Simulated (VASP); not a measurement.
Crystal: GaHgS.

```
Ga Hg S
1.0
     3.55756   -0.02908    0.06143
    -0.02908    3.48369   -0.00955
     0.20323   -0.03161   11.82828
Ga Hg S
2 2 2
Direct
  0.44892 0.48205 0.99380
  0.50205 0.51161 0.50333
  0.47277 0.44375 0.25325
  0.49566 0.52523 0.75535
  0.04521 0.99785 0.98674
  0.03540 0.03950 0.50752
```

```yaml
Program: VASP 6.6.1
Task: relaxation of cell and atoms
Functional: PBE
Potentials_or_basis: VASP PAW PBE potentials, release 64 (Ga_d, Hg, S)
Cutoff: 600 eV
k_mesh: 6 × 6 × 2
Occupations: gaussian, width 0.2 eV
Spin: no spin polarisation
```

At the start: pressure 2.6 GPa; volume 24.42 Å³/atom.

Where does the relaxation end?

Over 26 steps the energy falls by 58.7 meV/atom and the volume is 24.73 Å³/atom (+1.3 %); space group P1 (No. 1, to 0.1 Å) before, Cmcm (No. 63, to 0.1 Å).

Step by step:
```csv
step,energy change (eV),largest force (eV/Å),pressure (GPa),volume (Å³)
1,0.0000,1.6297,2.60,146.54
2,-0.2182,0.4855,-0.95,155.03
3,-0.2189,0.5167,-0.78,154.42
4,-0.2641,0.4338,-0.54,152.49
5,-0.3188,0.1940,0.56,147.70
6,-0.3327,0.1187,-0.01,149.28
7,-0.3335,0.1211,-0.17,149.82
8,-0.3370,0.1075,-0.04,149.27
9,-0.3388,0.0960,0.09,148.66
10,-0.3390,0.0928,0.14,148.42
11,-0.3419,0.0677,0.04,148.54
12,-0.3453,0.0711,-0.16,148.85
13,-0.3470,0.0600,0.10,148.04
14,-0.3470,0.0589,0.12,147.97
15,-0.3482,0.0436,0.04,148.31
16,-0.3491,0.0389,-0.06,148.78
17,-0.3491,0.0434,-0.08,148.95
18,-0.3501,0.0391,0.06,148.60
19,-0.3501,0.0393,0.06,148.51
20,-0.3510,0.0254,-0.08,148.74
21,-0.3510,0.0230,-0.11,148.83
22,-0.3515,0.0252,-0.01,148.45
23,-0.3515,0.0277,0.02,148.33
24,-0.3515,0.0288,0.02,148.27
25,-0.3518,0.0256,0.03,148.30
26,-0.3521,0.0194,0.02,148.38
```

Final structure:
```
Ga Hg S
1.0
     3.54458   -0.00300    0.00345
    -0.00414    3.54886   -0.00108
     0.00969   -0.00154   11.79557
Ga Hg S
2 2 2
Cartesian
  1.7418 1.7332 0.0194
  1.8063 1.8154 5.8952
  1.7627 1.7469 2.9518
  1.7840 1.7948 8.8470
  3.5250 3.5067 11.7916
  0.0305 0.0359 5.8888
```

Timing: the PBE cell relaxation behind this (6 atoms in its input) needed 56 min on one MPI rank of virtual AMD Turin. The command was `mpirun -np 1 vasp_std > vasp.out`. The host was shared with other jobs.
